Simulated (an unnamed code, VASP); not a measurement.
# Two plane-wave programs on Ni

The input POSCAR:

```
Ni
1.0
    0.0000000000      1.7659800000      1.7659800000
    1.7659800000      0.0000000000      1.7659800000
    3.5319600000      3.5319600000      0.0000000000
Ni
2
Direct
    0.0000000000      0.0000000000      0.0000000000
    0.0000000000      0.0000000000      0.5000000000
```

The input INCAR.step1:

```
PREC = Accurate
ENCUT = 520
ISMEAR = -1
SIGMA = 0.05
LREAL = False
LASPH = True
NELM = 150
ISPIN = 2
MAGMOM = 0.2 0.2
LMAXMIX = 4
NBANDS = 21
GGA = PE
ALGO = Normal
EDIFF = 1E-4
LWAVE = True
LCHARG = False
```

Contents of INCAR.step2:

```
PREC = Accurate
ENCUT = 520
EDIFF = 1E-6
ISMEAR = -1
SIGMA = 0.05
LREAL = False
LASPH = True
NELM = 150
ALGO = Normal
ISIF = 2
LWAVE = False
LCHARG = False
ISPIN = 2
MAGMOM = 0.2 0.2
LORBIT = 11
LMAXMIX = 4
METAGGA = R2SCAN
LMIXTAU = True
NBANDS = 21
ISTART = 1
```

Contents of KPOINTS:

```
Automatic mesh
0
Gamma
  12 12 6
```

Input for the unnamed code:

```yaml
crystal:
  lattice:
    - [0.0, 1.76598, 1.76598]
    - [1.76598, 0.0, 1.76598]
    - [3.53196, 3.53196, 0.0]
  atoms:
    - { symbol: Ni, position: [0.0, 0.0, 0.0], spin: 0.2 }
    - { symbol: Ni, position: [0.0, 0.0, 0.5], spin: 0.2 }
magnetization:
  spin_polarized: true
hamiltonian:
  xc: r2scan
  pseudopotentials: { kind: paw }
basis:
  ecutwfc: 500
kpoints:
  mp_grid: { grid: [12, 12, 6] }
scf:
  occupations: { method: fermi_dirac, width: 0.05 }
  lower_state_search: "off"
output:
  forces: true
  stress: true
```

Change from the starting cell: parallel moments scaled by 0.1, plain SCF.

Alike in both runs: task single point; functional r2SCAN; k mesh 12 × 12 × 6; occupations fermi-dirac, width 0.05 eV; collinear spin.

```csv
,VASP,unnamed code
version,VASP 6.6.1,unnamed code
potentials or method,"VASP PAW PBE potentials, release 64 (Ni)","PAW, plane waves, scalar-relativistic"
plane-wave cutoff (eV),520,500
valence electrons in the cell,20,36
```

The unnamed code gave:

```
pressure (GPa)                                                : -9.1
net moment per atom (μB)                                      : 0.74
size of the moment on the site where the two differ most (μB) : 0.82
```

Q: Estimate VASP's values.

A: Pressure (GPa): -8.7; net moment per atom (μB): 0.73; size of the moment on the site where the two differ most (μB): 0.76.

VASP's potentials were made for PBE, not for r2SCAN. Site moments also hang on the region over which each program counts them. VASP's potentials hold 20 valence electrons a cell and the unnamed code's 36, so a difference there can come from the potentials and not from the codes. The unnamed code's warnings: stability check not made.
